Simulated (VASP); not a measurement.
Set up this calculation in VASP 6.6.1, as the native input.

| Property | Result |
| --- | --- |
| Task | single point |
| Functional | PBEsol |
| Potentials or basis | VASP PAW PBE potentials, release 64 (La, Os) |
| Cutoff | 520 eV |
| k mesh | 5 × 5 × 5 |
| Occupations | fermi-dirac, width 0.05 eV |
| Spin | no spin polarisation |
| Dipole correction | no |
| k mesh for the DOS | 8 × 8 × 8 |
| Occupations for the DOS | tetrahedron |
| Further INCAR settings | ALGO = Normal; EDIFF = 1e-06; NBANDS = 36 |

The system is LaOs2.

```
CELL_PARAMETERS angstrom
0.00000 3.86800 3.86800
3.86800 0.00000 3.86800
3.86800 3.86800 0.00000
ATOMIC_POSITIONS crystal
La 0.00000 0.00000 0.00000
La 0.25000 0.25000 0.25000
Os 0.62500 0.62500 0.62500
Os 0.12500 0.62500 0.62500
Os 0.62500 0.62500 0.12500
Os 0.62500 0.12500 0.62500
```

One way to write it, as run:

POSCAR

```
LaOs2
1.0
    0.0000000000      3.8680000000      3.8680000000
    3.8680000000      0.0000000000      3.8680000000
    3.8680000000      3.8680000000      0.0000000000
La Os
2 4
Direct
    0.0000000000      0.0000000000      0.0000000000
    0.2500000000      0.2500000000      0.2500000000
    0.6250000000      0.6250000000      0.6250000000
    0.1250000000      0.6250000000      0.6250000000
    0.6250000000      0.6250000000      0.1250000000
    0.6250000000      0.1250000000      0.6250000000
```

INCAR.step1

```
SYSTEM = LaOs2
  PREC = Accurate
  ENCUT = 520
  EDIFF = 1E-6
  ISMEAR = -1
  SIGMA = 0.05
  LREAL = .False.
  LASPH = .True.
  NELM = 200
  ALGO = Normal
  ISIF = 2
  LWAVE = .False.
  LCHARG = .True.
  LMAXMIX = 6
  GGA = PS
  NBANDS = 36
  GGA_COMPAT = .False.
  NEDOS = 2001
  LORBIT = 11
```

KPOINTS.step1

```
regular mesh
0
Gamma
  5 5 5
  0 0 0
```

INCAR.step2

```
SYSTEM = LaOs2
  PREC = Accurate
  ENCUT = 520
  EDIFF = 1E-6
  ISMEAR = -5
  SIGMA = 0.05
  LREAL = .False.
  LASPH = .True.
  NELM = 200
  ALGO = Normal
  ISIF = 2
  LWAVE = .False.
  LCHARG = .False.
  LMAXMIX = 6
  GGA = PS
  LORBIT = 11
  NBANDS = 36
  NEDOS = 2001
  ICHARG = 11
  GGA_COMPAT = .False.
```

KPOINTS.step2

```
regular mesh
0
Gamma
  8 8 8
  0 0 0
```

Potentials or basis: VASP PAW PBE potentials, release 64 (La, Os).

The run is started by

```bash
$ cat potpaw_PBE.64/La/POTCAR potpaw_PBE.64/Os/POTCAR > POTCAR
$ cp INCAR.step1 INCAR
$ cp KPOINTS.step1 KPOINTS
$ mpirun -np 1 vasp_std > vasp.out
$ cp INCAR.step2 INCAR
$ cp KPOINTS.step2 KPOINTS
$ mpirun -np 1 vasp_std > vasp.out
```

Results of the run:

The valence electrons inside the program's atomic spheres are La 8.76; Os 7.20.

Wall time 3.1 min on 1 thread of AMD EPYC 7R13 Processor (Zen 3), with other jobs on the host, peak memory 0.28 GiB.
